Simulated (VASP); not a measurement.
# MgO (Fm-3m) in VASP: a series of runs, part 3 of 3

VASP 6.6.1. Earlier steps stand in the parts before.

## (4) Relaxation of cell and atoms, r2SCAN, target pressure 13.3 GPa, at which the enthalpy is minimised

POSCAR

```
MgO
1.0
    0.0000000000      2.0540911576      2.0540911576
    2.0540911576      0.0000000000      2.0540911576
    2.0540911576      2.0540911576      0.0000000000
Mg O
1 1
Direct
    0.0000000000      0.0000000000      0.0000000000
    0.5000000000      0.5000000000      0.5000000000
```

INCAR.step1

```
ALGO     = Normal         # electronic algorithm
EDIFF    = 1E-5           # SCF threshold, eV
EDIFFG   = -0.005         # ionic threshold
ENCUT    = 660            # plane-wave cutoff, eV
GGA      = PE             # functional
GGA_COMPAT= F            
IBRION   = 2              # ionic algorithm
ISIF     = 3              # what is computed and relaxed
ISMEAR   = 0              # smearing method
LASPH    = T              # aspherical terms in the spheres
LCHARG   = F              # write CHGCAR
LREAL    = F              # projectors in reciprocal space
LWAVE    = T              # write WAVECAR
NELM     = 120            # most SCF steps
NELMIN   = 4            
NSW      = 100            # ionic steps
PREC     = Accurate       # precision mode
SIGMA    = 0.1            # smearing width, eV
```

INCAR.step2

```
ALGO     = Normal         # electronic algorithm
EDIFF    = 1E-7           # SCF threshold, eV
EDIFFG   = -0.05          # ionic threshold
ENCUT    = 660            # plane-wave cutoff, eV
GGA_COMPAT= F            
IBRION   = 2              # ionic algorithm
ISIF     = 3              # what is computed and relaxed
ISMEAR   = 0              # smearing method
ISTART   = 1            
LASPH    = T              # aspherical terms in the spheres
LCHARG   = F              # write CHGCAR
LMIXTAU  = T            
LREAL    = F              # projectors in reciprocal space
LWAVE    = F              # write WAVECAR
METAGGA  = R2SCAN         # meta-GGA
NELM     = 120            # most SCF steps
NELMIN   = 4            
NSW      = 80             # ionic steps
PREC     = Accurate       # precision mode
PSTRESS  = 133.0        
SIGMA    = 0.1            # smearing width, eV
```

KPOINTS

```
k-points
0
Gamma
  8 8 8
```

Potentials or basis: VASP PAW PBE potentials, release 64 (Mg, O).

Started as:

```sh
$ cat potpaw_PBE.64/Mg/POTCAR potpaw_PBE.64/O/POTCAR > POTCAR
$ cp INCAR.step1 INCAR
$ mpirun -np 1 vasp_std > vasp.out
$ cp INCAR.step2 INCAR
$ mpirun -np 1 vasp_std > vasp.out
```

OUTCAR:

```text
EDIFF = 1E-7
   EDIFFG = -0.05
   ENCUT = 660
   IBRION = 2
   ISIF = 3
   ISMEAR = 0
   ISTART = 1
   LASPH = T
   LREAL = F
   METAGGA = R2SCAN
   NELM = 120
   NELMIN = 4
   NSW = 80
   PREC = Accurate
   PSTRESS = 133.0

 ion  position               nearest neighbor table
   1  0.000  0.000  0.000-   2 2.05   2 2.05   2 2.05   2 2.05   2 2.05   2 2.05
   2  0.500  0.500  0.500-   1 2.05   1 2.05   1 2.05   1 2.05   1 2.05   1 2.05

  LATTYP: Found a face centered cubic cell.
 ALAT       =     4.1081823152

  Lattice vectors:

 A1 = (   0.0000000000,   2.0540911576,   2.0540911576)
 A2 = (   2.0540911576,   0.0000000000,   2.0540911576)
 A3 = (   2.0540911576,   2.0540911576,   0.0000000000)

Analysis of symmetry for initial positions (statically):
=====================================================================
 Subroutine PRICEL returns:
 Original cell was already a primitive cell.

 Routine SETGRP: Setting up the symmetry group for a
 face centered cubic supercell.

 Subroutine GETGRP returns: Found 48 space group operations
 (whereof 48 operations were pure point group operations)
 out of a pool of 48 trial point group operations.

The static configuration has the point symmetry O_h .

Analysis of symmetry for dynamics (positions and initial velocities):
=====================================================================
 Subroutine PRICEL returns:
 Original cell was already a primitive cell.

 Routine SETGRP: Setting up the symmetry group for a
 face centered cubic supercell.

 Subroutine GETGRP returns: Found 48 space group operations
 (whereof 48 operations were pure point group operations)
 out of a pool of 48 trial point group operations.

The dynamic configuration has the point symmetry O_h .

 Subroutine INISYM returns: Found 48 space group operations
 (whereof 48 operations are pure point group operations),
[... 120 lines left out ...]
   LORBIT       =      0    0 simple, 1 ext, 2 COOP (PROOUT), +10 PAW based schemes
   METAGGA = R2SCAN    functional components
   LHFCALC =     F    Hartree Fock is set to
   AEXX    =    0.0000 exact exchange contribution
   IVDW    =     0    specifies the selected vdW correction
   LEPSILON=     F    determine dielectric tensor
   LRPA    =     F    only Hartree local field effects (RPA)
 conjugate gradient relaxation of ions
 non-spin polarized calculation
 Gauss-broadening in eV      SIGMA  =   0.10
  energy-cutoff  :      660.00
  volume of cell :       17.33
 maximum number of plane-waves:       692
   NGX = 13   NGY = 13   NGZ = 13

--------------------------------------- Ionic step        1  -------------------------------------------

 number of electron       7.9999997 magnetization

 Free energy of the ion-electron system (eV)
  ---------------------------------------------------
  ext. energy  EPLUGINS =         0.00000000
  ---------------------------------------------------
  free energy    TOTEN  =       -16.12621791 eV

  energy without entropy =      -16.12621791  energy(sigma->0) =      -16.12621791

------------------------ aborting loop because EDIFF is reached ----------------------------------------

  FORCE on cell =-STRESS in cart. coord.  units (eV):
  Direction    XX          YY          ZZ          XY          YZ          ZX
  --------------------------------------------------------------------------------------
  -------------------------------------------------------------------------------------
  Total        1.2853812      1.2853812      1.2853812     -0.0000000      0.0000000      0.0000000
  in kB      118.8101104    118.8101104    118.8101104     -0.0000000      0.0000000      0.0000000
  external PRESSURE =     -14.1898896 kB  Pullay stress =     133.0000000 kB
[... 63 lines left out ...]
--------------------------------------- Ionic step        3  -------------------------------------------

 number of electron       7.9999997 magnetization

 Free energy of the ion-electron system (eV)
  ---------------------------------------------------
  ext. energy  EPLUGINS =         0.00000000
  ---------------------------------------------------
  free energy    TOTEN  =       -16.11760738 eV

  energy without entropy =      -16.11760738  energy(sigma->0) =      -16.11760738

 E-fermi :   3.9012     XC(G=0): -12.0169

 val. band max:        3.3968866741   @ k =   0.0000   0.0000   0.0000
 cond. band min:       9.8714559558   @ k =   0.0000   0.0000   0.0000
 fundamental gap:      6.4745692816
 Fermi energy:         3.9011903652

 k-point     1 :       0.0000    0.0000    0.0000
  band No.  band energies     occupation
      1     -15.2372      2.00000
      2       3.3969      2.00000
      3       3.3969      2.00000
      4       3.3969      2.00000
      5       9.8715      0.00000
      6      20.7133      0.00000
      7      20.7133      0.00000
      8      20.7133      0.00000
[... 243 lines left out ...]
 k-point    24 :      -0.3750    0.2500    0.1250
  band No.  band energies     occupation
      1     -13.6116      2.00000
      2      -0.9317      2.00000
      3       1.2664      2.00000
      4       2.2753      2.00000
      5      14.6422      0.00000
      6      17.5187      0.00000
      7      19.0162      0.00000
      8      22.5620      0.00000

 [... further k-points ...]
[... 5 lines left out ...]
  --------------------------------------------------------------------------------------
  -------------------------------------------------------------------------------------
  Total        1.4291972      1.4291972      1.4291972     -0.0000000     -0.0000000      0.0000000
  in kB      132.9438106    132.9438106    132.9438106     -0.0000000     -0.0000000      0.0000000
  external PRESSURE =      -0.0561894 kB  Pullay stress =     133.0000000 kB
[... 21 lines left out ...]
  energy  without entropy=      -16.1176073770  energy(sigma->0) =      -16.11760738

  enthalpy is  TOTEN    =       -14.6878060875 eV   P V=        1.4298012896

 reached required accuracy - stopping structural energy minimisation
```

Wall time 84 s (1 thread of Intel Xeon 8481C, shared host); peak memory 0.15 GiB.

Results:

```
Free energy                                                : -16.1176 eV
Relaxed volume                                             : 8.61 Å³/atom
Relaxed cell                                               : a = 2.899 Å, b = 2.899 Å, c = 2.899 Å, α = 60.00°, β = 60.00°, γ = 60.00°
Space group after relaxing (to 0.1 Å)                      : Fm-3m (No. 225)
Energy change on relaxing (the run minimises the enthalpy) : +4.3 meV/atom
Ionic steps                                                : 3
Pressure after relaxing                                    : 13.3 GPa
Band gap on the k mesh                                     : 6.47 eV
```

Step by step:
```tsv
step	energy change (eV)	largest force (eV/Å)	pressure (GPa)	volume (Å³)
1	0.0000	0.0000	11.88	17.33
2	0.0157	0.0000	14.38	17.14
3	0.0086	0.0000	13.29	17.22
```

Final structure:
```cif
data_structure
_symmetry_space_group_name_H-M 'P 1'
_symmetry_Int_Tables_number 1
_cell_length_a 2.8988
_cell_length_b 2.8988
_cell_length_c 2.8988
_cell_angle_alpha 60.000
_cell_angle_beta 60.000
_cell_angle_gamma 60.000
_cell_volume 17.22
loop_
_atom_site_label
_atom_site_type_symbol
_atom_site_fract_x
_atom_site_fract_y
_atom_site_fract_z
_atom_site_occupancy
Mg1 Mg 0.00000 0.00000 0.00000 1
O1 O 0.50000 0.50000 0.50000 1
```

Caveat: the cell is relaxed towards a set pressure, so the run minimises the enthalpy, not the energy; the PAW data sets were made with another functional, which shifts forces and pressure a little.

## (5) Overview

```tsv
task	cell	k mesh	smearing	gap on the mesh (eV)	pressure (GPa)
single point	a = 2.905 Å, angles 60.0°, 2 atoms	10 × 10 × 10	gaussian 0.01 eV	6.40	11.8
single point	a = 2.865 Å, angles 60.0°, 2 atoms	10 × 10 × 10	gaussian 0.01 eV	6.88	21.8
relaxation of cell and atoms	relaxed to 13.3 GPa from a = 2.905 Å, angles 60.0°, 2 atoms	8 × 8 × 8	gaussian 0.1 eV	6.47	13.3
```

Alike in all rows: level r2SCAN; potentials or basis VASP PAW PBE potentials, release 64 (Mg, O); no spin polarisation; cutoff (eV) 660.

Caveats: the PAW data sets were made with another functional, which shifts forces and pressure a little; the cell stands under pressure (at least some runs); the cell is relaxed towards a set pressure, so the run minimises the enthalpy, not the energy (at least some runs).

Absolute energies hang on the potentials; compare differences alone.
